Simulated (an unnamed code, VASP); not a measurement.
Two plane-wave programs on SiO2

```xyz
18
Lattice="-4.4585 4.4585 4.4585 4.4585 -4.4585 4.4585 4.4585 4.4585 -4.4585" Properties=species:S:1:pos:R:3 pbc="T T T"
Si    2.2292    0.0000    4.4585
Si    0.0000    2.2292    4.4585
Si    4.4585    0.0000    2.2292
Si    4.4585    2.2292    0.0000
Si    2.2292    4.4585    0.0000
Si    0.0000    4.4585    2.2292
O    -1.3121    1.3121    4.5967
O     4.3203    1.3121    1.3121
O    -1.3121    4.5967    1.3121
O     1.3121   -1.3121    4.5967
O     4.5967   -1.3121    1.3121
O     1.3121    4.3203    1.3121
O     1.3121    1.3121    4.3203
O     4.5967    1.3121   -1.3121
O     1.3121    4.5967   -1.3121
O     3.1464    3.1464   -0.1382
O    -0.1382    3.1464    3.1464
O     3.1464   -0.1382    3.1464
```

Alike in both runs: task electric field gradients; functional r2SCAN; k mesh 4 × 4 × 4; occupations fermi-dirac, width 0.01 eV; no spin polarisation.

|  | VASP | unnamed code |
| --- | --- | --- |
| version | VASP 6.6.1 | unnamed code |
| potentials or method | VASP PAW PBE potentials, release 64 (Si, O) | plane-wave PAW, scalar-relativistic |
| plane-wave cutoff (eV) | 520 | 500 |
| valence electrons in the cell | 96 | 96 |

|  | VASP | unnamed code | unnamed code less VASP |
| --- | --- | --- | --- |
| gap on the k mesh at the Fermi level (eV) | 6.31 | 6.31 | +0.006 |
| pressure (GPa) | 0.0 | -0.1 | -0.08 |
| rms of the force components (eV/Å) | 0.011 | 0.013 | +0.0015 |
| size of Vzz on the site where it differs most (V/Å²) | 91.6 | 97.3 | +5.65 |

VASP's potentials were made for PBE, not for r2SCAN. Atom by atom the forces differ by 0.002 eV/Å (rms over components). With one functional, cell and mesh, what is left measures potentials, basis and numerics.

Run times:

- unnamed code: 15 s of wall time on 4 threads of an Arm Neoverse V1, started by `dft run input.yaml --threads 4 --pin off --max-ram 8192MiB --backend cpu --events-out ev --progress --plain --runs-dir out`.

Each time is that of a single run on a host shared with other jobs, which can slow it. A time includes anything else that the run computed. The unnamed code was a development build. These times show the scale of the cost.
